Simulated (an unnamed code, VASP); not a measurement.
## BeH2 in VASP and in the unnamed code

```
Be H
1.0
     4.37686    0.00000    0.00000
    -2.18843    3.79047    0.00000
     0.00000    0.00000    4.71852
Be H
3 6
Direct
  0.00000 0.50000 0.33333
  0.50000 0.50000 0.66667
  0.50000 0.00000 0.00000
  0.80776 0.61553 0.50000
  0.19224 0.38447 0.50000
  0.80776 0.19224 0.16667
  0.19224 0.80776 0.16667
  0.38447 0.19224 0.83333
  0.61553 0.80776 0.83333
```

Alike in both runs: functional PBE; k mesh 6 × 6 × 6; occupations gaussian, width 0.02 eV; no spin polarisation.

The unnamed code relaxed the structure, and its values are those at the end. VASP's run is a single point on that final structure, the one shown.

```csv
,VASP,unnamed code
version,VASP 6.6.1,unnamed code
potentials or method,"VASP PAW PBE potentials, release 64 (Be, H), cutoff 520 eV","scalar-relativistic, plane waves, PAW"
valence electrons in the cell,12,12
```

VASP gave:

```
gap on the k mesh at the Fermi level (eV) : 6.00
least direct gap on the mesh (eV)         : 6.59
pressure (GPa)                            : 0.0
```

**Question.** Estimate the unnamed code's values.

**Answer.** gap on the k mesh at the Fermi level (eV): 6.00; least direct gap on the mesh (eV): 6.60; pressure (GPa): 0.0.

Run times:

|  | VASP | unnamed code |
| --- | --- | --- |
| wall time | not given | 3.1 s |
| run on | 1 core | 4 threads |
| processor | virtual AMD Turin | Arm Neoverse V1 |
| launch command | `mpirun -np 1 vasp_std > vasp.out` | `dft run input.yaml --threads 4 --pin off --max-ram 8192MiB --backend cpu --events-out ev --progress --plain --runs-dir out` |

Each time is that of a single run on a host shared with other jobs, which can slow it. The unnamed code's time covers its whole relaxation, of 2 steps. The unnamed code was a development build.
